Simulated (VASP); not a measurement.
The system is AcAs.

```
Ac As
1.0
     0.00000    3.52635    3.52635
     3.52635    0.00000    3.52635
     3.52635    3.52635    0.00000
Ac As
1 1
Direct
  0.00000 0.00000 0.00000
  0.25000 0.25000 0.25000
```

Base run:

| Item | Value |
| --- | --- |
| Program | VASP 6.6.1 |
| Functional | PBEsol |
| Potentials or basis | VASP PAW PBE potentials, release 64 (Ac, As) |
| Cutoff | 500 eV |
| k mesh | 8 × 8 × 8 |
| Occupations | gaussian, width 0.05 eV |
| Spin | no spin polarisation |

Its results: band gap on the k mesh 0.98 eV (least direct gap 1.39 eV); pressure -1.4 GPa.

Task: The run is repeated on the same cell with these changes: functional from PBEsol to LDA; potentials or basis from VASP PAW PBE potentials, release 64 (Ac, As) to VASP PAW LDA potentials, release 64 (Ac, As). What comes out?

Result: Band gap on the k mesh 0.92 eV (least direct gap 1.35 eV); pressure -2.4 GPa.

Caveats: spin-orbit coupling is left out, which moves the levels of the heavy elements; the PAW data sets were made with another functional, which shifts forces and pressure a little (at least some runs).

A k mesh can miss the band edges.

Wall times with 2 atoms in the input: LDA single point, 64 s; PBEsol single point, 72 s. They ran on one MPI rank of Intel Xeon 8259CL. Launch command: `mpirun -np 1 vasp_std > vasp.out`. This isn't a like-for-like benchmark. The hosts were shared with other jobs.
